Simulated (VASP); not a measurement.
# Cr (Im-3m) in VASP: a series of runs

Runs on Cr. Level: BLYP. Tasks: single point, relaxation of cell and atoms.

Everything below comes from runs of VASP 6.6.1. Logs are shortened: lines on timing, memory, paths and dates and some standing lists are left out, and cuts for length are marked.

### 1 The cell of the first run

It takes space group Im-3m (No. 229, cubic). The conventional cell has a = 2.878 Å, b = 2.878 Å, c = 2.878 Å, α = 90.00°, β = 90.00°, γ = 90.00°. Within 3.3 Å of Cr (site symmetry m-3m) lie 14 Cr at 2.49 to 2.88 Å.

### 2 Single point, BLYP, non-collinear spin, typed start, spin-orbit coupling

INCAR reads:

```
SYSTEM = Cr
AGGAC = 1.0
AGGAX = 1.0
ALDAC = 0.0
ALDAX = 1.0
ALGO = Normal
EDIFF = 1E-6
ENCUT = 520
GGA = B5
GGA_COMPAT = .FALSE.
ISIF = 2
ISMEAR = -1
LASPH = .TRUE.
LCHARG = .TRUE.
LMAXMIX = 4
LNONCOLLINEAR = .TRUE.
LORBIT = 11
LORBMOM = .TRUE.
LREAL = .FALSE.
LSORBIT = .TRUE.
LVHAR = .TRUE.
LWAVE = .FALSE.
MAGMOM = 0 0 1.5
NBANDS = 23
NELM = 150
PREC = Accurate
SIGMA = 0.05
```

KPOINTS reads:

```
k-points
0
G
  15 15 15
  0 0 0
```

POSCAR reads:

```
Cr
1.0
   -1.4392031176      1.4392031176      1.4392031176
    1.4392031176     -1.4392031176      1.4392031176
    1.4392031176      1.4392031176     -1.4392031176
Cr
1
Direct
    0.0000000000      0.0000000000      0.0000000000
```

Potentials or basis: VASP PAW PBE potentials, release 64 (Cr_pv).

Command:

```console
$ cat potpaw_PBE.64/Cr_pv/POTCAR > POTCAR
$ mpirun -np 1 vasp_ncl > vasp.out
```

OUTCAR:

```text
SYSTEM = Cr
   EDIFF = 1E-6
   ENCUT = 520
   GGA = B5
   ISIF = 2
   ISMEAR = -1
   LASPH = .TRUE.
   LNONCOLLINEAR = .TRUE.
   LORBIT = 11
   LREAL = .FALSE.
   LSORBIT = .TRUE.
   NELM = 150
   PREC = Accurate

 ion  position               nearest neighbor table
   1  0.000  0.000  0.000-

  LATTYP: Found a body centered cubic cell.
 ALAT       =     2.8784062352

  Lattice vectors:

 A1 = (  -1.4392031176,   1.4392031176,   1.4392031176)
 A2 = (   1.4392031176,  -1.4392031176,   1.4392031176)
 A3 = (   1.4392031176,   1.4392031176,  -1.4392031176)

Analysis of symmetry for initial positions (statically):
=====================================================================
 Subroutine PRICEL returns:
 Original cell was already a primitive cell.

 Routine SETGRP: Setting up the symmetry group for a
 body centered cubic supercell.

 Subroutine GETGRP returns: Found 48 space group operations
 (whereof 48 operations were pure point group operations)
 out of a pool of 48 trial point group operations.

The static configuration has the point symmetry O_h .

Analysis of symmetry for dynamics (positions and initial velocities):
=====================================================================
 Subroutine PRICEL returns:
 Original cell was already a primitive cell.

 Routine SETGRP: Setting up the symmetry group for a
 body centered cubic supercell.

 Subroutine GETGRP returns: Found 48 space group operations
 (whereof 48 operations were pure point group operations)
 out of a pool of 48 trial point group operations.

The dynamic configuration has the point symmetry O_h .

Analysis of structural, dynamic, and magnetic symmetry:
=====================================================================
 Subroutine PRICEL returns:
 Original cell was already a primitive cell.

 Routine SETGRP: Setting up the symmetry group for a
 body centered cubic supercell.

 Subroutine GETGRP returns: Found  8 space group operations
 (whereof  8 operations were pure point group operations)
 out of a pool of 48 trial point group operations.

The overall configuration has the point symmetry C_4h.

 Subroutine INISYM returns: Found  8 space group operations
 (whereof  8 operations are pure point group operations),
 and found     1 'primitive' translations

----------------------------------------------------------------------------------------

                                     Primitive cell

  volume of cell :      11.9241

  direct lattice vectors                    reciprocal lattice vectors
    -1.439203118  1.439203118  1.439203118     0.000000000  0.347414478  0.347414478
     1.439203118 -1.439203118  1.439203118     0.347414478  0.000000000  0.347414478
     1.439203118  1.439203118 -1.439203118     0.347414478  0.347414478  0.000000000

  length of vectors
     2.492772922  2.492772922  2.492772922     0.491318267  0.491318267  0.491318267

  position of ions in fractional coordinates (direct lattice)
     0.000000000  0.000000000  0.000000000

  ion indices of the primitive-cell ions
   primitive index   ion index
                 1           1

----------------------------------------------------------------------------------------

 KPOINTS: k-points

Automatic generation of k-mesh.
 Grid dimensions read from file:
 generate k-points for:   15   15   15

 Generating k-lattice:

  Cartesian coordinates                     Fractional coordinates (reciprocal lattice)
     0.000000000  0.023160965  0.023160965     0.066666667  0.000000000  0.000000000
     0.023160965  0.000000000  0.023160965     0.000000000  0.066666667  0.000000000
     0.023160965  0.023160965  0.000000000     0.000000000  0.000000000  0.066666667

  Length of vectors
     0.032754551  0.032754551  0.032754551

[... 41 lines left out ...]
   NGX,Y,Z   is equivalent  to a cutoff of  13.34, 13.34, 13.34 a.u.
   NGXF,Y,Z  is equivalent  to a cutoff of  26.68, 26.68, 26.68 a.u.
 SYSTEM =  Cr
   PREC   = accura    normal or accurate (medium, high low for compatibility)
   ISTART =      0    job   : 0-new  1-cont  2-samecut
   ICHARG =      2    charge: 1-file 2-atom 10-const
   ISPIN  =      1    spin polarized calculation?
   LNONCOLLINEAR =      T non collinear calculations
   LSORBIT =      T    spin-orbit coupling
   LASPH  =      T    aspherical Exc in radial PAW
   ENCUT  =  520.0 eV  38.22 Ry    6.18 a.u.   4.63  4.63  4.63*2*pi/ulx,y,z
   NELM   =    150;   NELMIN=  2; NELMDL= -5     # of ELM steps
   EDIFF  = 0.1E-05   stopping-criterion for ELM
   LREAL  =      F    real-space projection
   EDIFFG = 0.1E-04   stopping-criterion for IOM
   NSW    =      0    number of steps for IOM
   IBRION =     -1    ionic relax: 0-MD 1-quasi-New 2-CG
   NFREE  =      0    steps in history (QN), initial steepest desc. (CG)
   ISIF   =      2    stress and relaxation
   ISYM   =      2    0-nonsym 1-usesym 2-fastsym
   POTIM  = 0.5000    time-step for ionic-motion
   TEBEG  =    0.0;   TEEND  =   0.0 temperature during run
   PSTRESS=    0.0 pullay stress
   NELECT =      12.0000    total number of electrons
   NUPDOWN=      -1.0000    fix difference up-down
   EMIN   =  10.00;   EMAX   =-10.00  energy-range for DOS
   EFERMI =   0.00;   METHOD = LEGACY
   ISMEAR =    -1;   SIGMA  =   0.05  broadening in eV -4-tet -1-fermi 0-gaus
   EFERMI_NEDOS =   21; number of points for ismear=-14 and -15
   IALGO  =     38    algorithm
   IMIX   =      4    mixing-type and parameters
     AMIX     =   0.40;   BMIX     =  1.00
     AMIX_MAG =   1.60;   BMIX_MAG =  1.00
  volume/ion in A,a.u.               =      11.92        80.47
  Fermi-wavevector in a.u.,A,eV,Ry     =   1.640564  3.100216 36.619400  2.691450
  Thomas-Fermi vector in A             =   2.731181
   LORBIT       =     11    0 simple, 1 ext, 2 COOP (PROOUT), +10 PAW based schemes
   GGA     = B5    functional components
   LHFCALC =     F    Hartree Fock is set to
   AEXX    =    0.0000 exact exchange contribution
   IVDW    =     0    specifies the selected vdW correction
   LEPSILON=     F    determine dielectric tensor
   LRPA    =     F    only Hartree local field effects (RPA)
  energy-cutoff  :      520.00
  volume of cell :       11.92
 maximum number of plane-waves:       668
   NGX =  9   NGY =  9   NGZ =  9

 number of electron      12.0000000 magnetization       0.0000000      0.0000000      1.5000000

 number of electron      11.9999992 magnetization       0.0000000     -0.0000000      0.0015795

 number of electron      11.9999992 magnetization       0.0000000     -0.0000000     -0.0007645

 Free energy of the ion-electron system (eV)
  ---------------------------------------------------
  ext. energy  EPLUGINS =         0.00000000
  ---------------------------------------------------
  free energy    TOTEN  =        -8.33078787 eV

  energy without entropy =       -8.32335426  energy(sigma->0) =       -8.32707107

 E-fermi :  11.0041     XC(G=0): -12.9172

 val. band max:       10.9749732545   @ k =   0.1333   0.0667   0.0000
 cond. band min:      11.0112265186   @ k =  -0.2000  -0.2667   0.1333
 fundamental gap:      0.0362532641
 Fermi energy:        11.0040562207

 k-point     1 :       0.0000    0.0000    0.0000
  band No.  band energies     occupation
      1     -32.2972      1.00000
      2     -32.2969      1.00000
      3     -31.2568      1.00000
      4     -31.2565      1.00000
      5     -31.2562      1.00000
      6     -31.2559      1.00000
[... 613 lines left out ...]
     22      30.4842      0.00000
     23      31.9241      0.00000

 [... further k-points ...]
[... 5 lines left out ...]
  --------------------------------------------------------------------------------------
  -------------------------------------------------------------------------------------
  Total       -0.0090283     -0.0090283     -0.0090859     -0.0000001     -0.0000000     -0.0000000
  in kB       -1.2130769     -1.2130769     -1.2208200     -0.0000111     -0.0000000     -0.0000000
  external PRESSURE =      -1.2156579 kB  Pullay stress =       0.0000000 kB

 VOLUME and BASIS-vectors are now :
 -----------------------------------------------------------------------------
  energy-cutoff  :      520.00
  volume of cell :       11.92
      direct lattice vectors                 reciprocal lattice vectors
    -1.439203118  1.439203118  1.439203118     0.000000000  0.347414478  0.347414478
     1.439203118 -1.439203118  1.439203118     0.347414478  0.000000000  0.347414478
     1.439203118  1.439203118 -1.439203118     0.347414478  0.347414478  0.000000000

 POSITION                                       TOTAL-FORCE (eV/Angst)
 -----------------------------------------------------------------------------------
      0.00000      0.00000      0.00000         0.000000      0.000000      0.000000
 -----------------------------------------------------------------------------------
    total drift:                                0.000000     -0.000000      0.000000

  FREE ENERGIE OF THE ION-ELECTRON SYSTEM (eV)
  ---------------------------------------------------
  free  energy   TOTEN  =        -8.3307878736 eV

  energy  without entropy=       -8.3233542582  energy(sigma->0) =       -8.32707107

 orbital moment (x)

 # of ion     p       d       tot
 ----------------------------------------
  1        -0.000  -0.000  -0.000
 ----------------------------------------
           -0.000  -0.000  -0.000

 orbital moment (y)

 # of ion     p       d       tot
 ----------------------------------------
  1         0.000  -0.000  -0.000
 ----------------------------------------
            0.000  -0.000  -0.000

 orbital moment (z)

 # of ion     p       d       tot
 ----------------------------------------
  1         0.000  -0.000   0.000
 ----------------------------------------
            0.000  -0.000   0.000

 Spin-Orbit-Coupling matrix elements

 Ion:    1  E_soc:     -0.0234208
 l=   1
     0.0000000    -0.0030677    -0.0030677
    -0.0030677     0.0000000    -0.0030677
    -0.0030677    -0.0030677     0.0000000
 l=   2
     0.0000000    -0.0002179     0.0000000    -0.0002179    -0.0006178
    -0.0002179     0.0000000    -0.0004634    -0.0002179    -0.0001545
     0.0000000    -0.0004634     0.0000000    -0.0004634     0.0000000
    -0.0002179    -0.0002179    -0.0004634     0.0000000    -0.0001545
    -0.0006178    -0.0001545     0.0000000    -0.0001545     0.0000000
 l=   3
     0.0000000     0.0000000     0.0000000     0.0000000     0.0000000     0.0000000     0.0000000
     0.0000000     0.0000000     0.0000000     0.0000000     0.0000000     0.0000000     0.0000000
     0.0000000     0.0000000     0.0000000     0.0000000     0.0000000     0.0000000     0.0000000
     0.0000000     0.0000000     0.0000000     0.0000000     0.0000000     0.0000000     0.0000000
     0.0000000     0.0000000     0.0000000     0.0000000     0.0000000     0.0000000     0.0000000
     0.0000000     0.0000000     0.0000000     0.0000000     0.0000000     0.0000000     0.0000000
     0.0000000     0.0000000     0.0000000     0.0000000     0.0000000     0.0000000     0.0000000

 total charge

# of ion       s       p       d       tot
------------------------------------------
    1        0.397   6.372   4.242  11.010

 magnetization (x)

# of ion       s       p       d       tot
------------------------------------------
    1        0.000   0.000  -0.000  -0.000

 magnetization (y)

# of ion       s       p       d       tot
------------------------------------------
    1       -0.000  -0.000   0.000  -0.000

 magnetization (z)

# of ion       s       p       d       tot
------------------------------------------
    1        0.000   0.000  -0.000  -0.000
```

Wall time 2.5 min (1 thread of Intel Xeon 6975P-C (Granite Rapids), shared host); peak memory 0.29 GiB.

Results:

* Free energy: -8.3308 eV
* Pressure: -0.1 GPa
* Net moment: 0.00 μB per cell
* Valence electrons inside the program's atomic spheres: Cr 11.01

Moments on the atoms (μB; x, y, z):
```
Cr  0.00 0.00 0.00
```

Caveat: the starting moments collapsed, and a magnetic state may lie lower; the PAW data sets were made with another functional, which shifts forces and pressure a little.

### 3 Single point, BLYP

INCAR reads:

```
PREC     = Accurate       # precision mode
ENCUT    = 520            # plane-wave cutoff, eV
EDIFF    = 1E-7           # SCF threshold, eV
ISMEAR   = -1             # smearing method
SIGMA    = 0.1            # smearing width, eV
LREAL    = False          # projectors in reciprocal space
LASPH    = True           # aspherical terms in the spheres
NELM     = 100            # most SCF steps
ALGO     = Normal         # electronic algorithm
ISIF     = 2              # what is computed and relaxed
LWAVE    = False          # write WAVECAR
LCHARG   = True           # write CHGCAR
GGA      = B5             # functional
ALDAX    = 1.0          
AGGAX    = 1.0          
AGGAC    = 1.0          
ALDAC    = 0.0          
LELF     = True           # ELF
LVHAR    = True         
NBANDS   = 12             # bands
```

KPOINTS reads:

```
regular mesh
0
Gamma
  15 15 15
```

POSCAR reads:

```
Cr
1.0
   -1.4396587864      1.4396587864      1.4396587864
    1.4396587864     -1.4396587864      1.4396587864
    1.4396587864      1.4396587864     -1.4396587864
Cr
1
Direct
    0.0000000000      0.0000000000      0.0000000000
```

Potentials or basis: VASP PAW PBE potentials, release 64 (Cr_pv).

Command:

```console
$ cat potpaw_PBE.64/Cr_pv/POTCAR > POTCAR
$ mpirun -np 1 vasp_std > vasp.out
```

It took 9.4 s on 1 thread of Intel Xeon 6975P-C (Granite Rapids), shared host; peak memory 0.13 GiB.

It converged, with:

```yaml
Free_energy: -8.3298 eV
Pressure: -0.2 GPa
Band_gap_on_the_k_mesh: zero (band 6 reaches 13.16 eV, above the bottom of band 7 at 10.07 eV)
```

Levels at points of the mesh, in eV from the Fermi level:
```csv
k point,band 4,band 5,band 6,band 7,band 8,band 9
"(0.00, 0.00, 0.00)",-7.52,-0.91,-0.91,-0.91,1.12,1.12
```

Caveat: the PAW data sets were made with another functional, which shifts forces and pressure a little; the run has no spin polarisation.

### 4 Relaxation of cell and atoms, BLYP

This run uses another cell than the first one, of 11.99 Å³/atom, 1.006 times its volume.

INCAR reads:

```
SYSTEM = Cr
PREC = Accurate ; ENCUT = 600
EDIFF = 1E-7 ; ISMEAR = -1
SIGMA = 0.1 ; LREAL = .FALSE.
LASPH = .TRUE. ; NELM = 80
ALGO = Normal ; ISIF = 3
LWAVE = .FALSE. ; LCHARG = .FALSE.
GGA = B5 ; ALDAX = 1.0
AGGAX = 1.0 ; AGGAC = 1.0
ALDAC = 0.0 ; IBRION = 2
NSW = 80 ; EDIFFG = -0.01
```

KPOINTS reads:

```
regular mesh
0
G
  15 15 15
  0 0 0
```

POSCAR reads:

```
Cr
1.0
   -1.4419500000      1.4419500000      1.4419500000
    1.4419500000     -1.4419500000      1.4419500000
    1.4419500000      1.4419500000     -1.4419500000
Cr
1
Direct
    0.0000000000      0.0000000000      0.0000000000
```

Command:

```console
$ cat potpaw_PBE.64/Cr_pv/POTCAR > POTCAR
$ mpirun -np 1 vasp_std > vasp.out
```

Run time: 19 s. Hardware: 1 thread of Intel Xeon 6975P-C (Granite Rapids), shared host; peak memory 0.14 GiB.

Results (log left out):

- Free energy: -8.3302 eV
- Relaxed volume: 11.92 Å³/atom
- Relaxed cell: a = 2.493 Å, b = 2.493 Å, c = 2.493 Å, α = 109.47°, β = 109.47°, γ = 109.47°
- Space group after relaxing (to 0.05 Å): Im-3m (No. 229)
- Energy gained by relaxing: 0.3 meV/atom
- Ionic steps: 3
- Pressure after relaxing: 0.0 GPa
- Band gap on the k mesh: zero (band 6 reaches 13.18 eV, above the bottom of band 7 at 10.09 eV)

Step by step:
| step | energy change (eV) | largest force (eV/Å) | pressure (GPa) | volume (Å³) |
| --- | --- | --- | --- | --- |
| 1 | 0.0000 | 0.0000 | -1.36 | 11.99 |
| 2 | 0.0004 | 0.0000 | 2.12 | 11.82 |
| 3 | -0.0003 | 0.0000 | -0.02 | 11.92 |

Final structure:
```
Cr
1.0
    -1.43918    1.43918    1.43918
     1.43918   -1.43918    1.43918
     1.43918    1.43918   -1.43918
Cr
1
Cartesian
  0.0000 0.0000 0.0000
```

Levels at points of the mesh, in eV from the Fermi level:
| k point | band 4 | band 5 | band 6 | band 7 | band 8 | band 9 |
| --- | --- | --- | --- | --- | --- | --- |
| (0.00, 0.00, 0.00) | -7.53 | -0.91 | -0.91 | -0.91 | 1.12 | 1.12 |

Caveat: the PAW data sets were made with another functional, which shifts forces and pressure a little; the run has no spin polarisation. Spin polarisation is off, so any magnetic state and its effect on volume and gap are missing.

### 5 Single point, BLYP (volume scaled by 0.88)

INCAR reads:

```
SYSTEM = Cr
PREC = Accurate
ENCUT = 520
EDIFF = 1E-6
ISMEAR = -1
SIGMA = 0.1
LREAL = .False.
LASPH = .True.
NELM = 100
ALGO = Normal
ISIF = 2
LWAVE = .False.
LCHARG = .False.
GGA = B5
ALDAX = 1.0
AGGAX = 1.0
AGGAC = 1.0
ALDAC = 0.0
NBANDS = 12
```

KPOINTS reads:

```
Automatic mesh
0
Gamma
  25 25 25
  0 0 0
```

POSCAR reads:

```
Cr
1.0
   -1.3796019393      1.3796019393      1.3796019393
    1.3796019393     -1.3796019393      1.3796019393
    1.3796019393      1.3796019393     -1.3796019393
Cr
1
Direct
    0.0000000000      0.0000000000      0.0000000000
```

Command:

```console
$ cat potpaw_PBE.64/Cr_pv/POTCAR > POTCAR
$ mpirun -np 1 vasp_std > vasp.out
```

It took 18 s on 1 thread of Intel Xeon 6975P-C (Granite Rapids), shared host; peak memory 0.17 GiB.

Results (log left out):

- Free energy: -8.1736 eV
- Pressure: 39.5 GPa
- Band gap on the k mesh: zero (band 6 reaches 15.56 eV, above the bottom of band 7 at 11.78 eV)

Levels at points of the mesh, in eV from the Fermi level:
```tsv
k point	band 4	band 5	band 6	band 7	band 8	band 9
(0.00, 0.00, 0.00)	-7.97	-1.11	-1.11	-1.11	1.26	1.26
```

Caveat: the cell differs from its parent crystal (volume scaled by 0.88); the PAW data sets were made with another functional, which shifts forces and pressure a little; the run has no spin polarisation.

(Part 1 of 2 ends here.)
